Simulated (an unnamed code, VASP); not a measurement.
## One calculation of Ga3S2, two programs

```
CELL_PARAMETERS angstrom
1.85367 1.07022 8.40294
-1.85367 1.07022 8.40294
0.00000 -2.14044 8.40294
ATOMIC_POSITIONS crystal
Ga 0.00000 0.00000 0.00000
Ga 0.20522 0.20522 0.20522
Ga 0.79478 0.79478 0.79478
S 0.40825 0.40825 0.40825
S 0.59175 0.59175 0.59175
```

Change from the starting cell: species swapped into the Bi2Se3 type (R-3m, No. 166).

Alike in both runs: functional PBE; k mesh 12 × 12 × 12; occupations gaussian, width 0.1 eV; no spin polarisation.

The unnamed code relaxed the structure, and its values are those at the end. VASP's run is a single point on that final structure, the one shown.

|  | VASP | unnamed code |
| --- | --- | --- |
| version | VASP 6.6.1 | unnamed code |
| potentials or method | VASP PAW PBE potentials, release 64 (Ga_d, S) | scalar-relativistic, plane waves, PAW |
| plane-wave cutoff (eV) | 520 | 420 |
| valence electrons in the cell | 51 | 51 |

```tsv
	VASP	unnamed code	unnamed code less VASP
gap on the k mesh at the Fermi level (eV)	none	none	-
pressure (GPa)	0.0	0.0	-0.03
rms of the force components (eV/Å)	0.005	0.000	-0.0042
```

A gap of «none» marks a metal or a gap that the smearing closes.

How long it took:

- unnamed code: 6.9 min of wall time on 1 thread of an AMD EPYC (Zen 3), started by `dft run input.yaml --threads 1 --pin off --max-ram 2560MiB --backend cpu --events-out ev --progress --plain --runs-dir out`.

Each run was timed once on a host shared with other jobs, which can slow it. The unnamed code's time covers its whole relaxation, of 8 steps. The unnamed code was a development build. These times show the scale of the cost.
